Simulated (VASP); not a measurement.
Input of a VASP 6.6.1 run:

The input INCAR:

```
SYSTEM = CsPbCl3
  ALGO = Normal
  EDIFF = 1E-6
  ENCUT = 500
  GGA = PS
  GGA_COMPAT = .False.
  ISIF = 2
  ISMEAR = 0
  LASPH = .True.
  LCHARG = .False.
  LREAL = .False.
  LWAVE = .False.
  NBANDS = 30
  NELM = 120
  PREC = Accurate
  SIGMA = 0.05
```

KPOINTS

```
k-points
0
Gamma
  4 4 4
  0 0 0
```

POSCAR

```
CsPbCl3
1.0
    6.0000000000      0.0000000000      0.0000000000
    0.0000000000      6.0000000000      0.0000000000
    0.0000000000      0.0000000000      6.0000000000
Cs Pb Cl
1 1 3
Direct
    0.0000000000      0.0000000000      0.0000000000
    0.5000000000      0.5000000000      0.5000000000
    0.5000000000      0.5000000000      0.0000000000
    0.5000000000      0.0000000000      0.5000000000
    0.0000000000      0.5000000000      0.5000000000
```

Potentials or basis: VASP PAW PBE potentials, release 64 (Cs_sv, Pb_d, Cl).

Command:

```console
$ cat potpaw_PBE.64/Cs_sv/POTCAR potpaw_PBE.64/Pb_d/POTCAR potpaw_PBE.64/Cl/POTCAR > POTCAR
$ mpirun -np 1 vasp_std > vasp.out
```

(1) What does it give for the band gap on the k mesh?

(2) Predict the pressure.

Answers

(1) 2.46 eV.

(2) -3.1 GPa.

Caveat: the cell stands under tension; the PAW data sets were made with another functional, which shifts forces and pressure a little; spin-orbit coupling is left out, which moves the levels of the heavy elements.

Cost: the PBEsol single point behind this (5 atoms in its input) took 60 s of wall time on one MPI rank of Intel Xeon 8481C. The host was shared, so the time is rough.
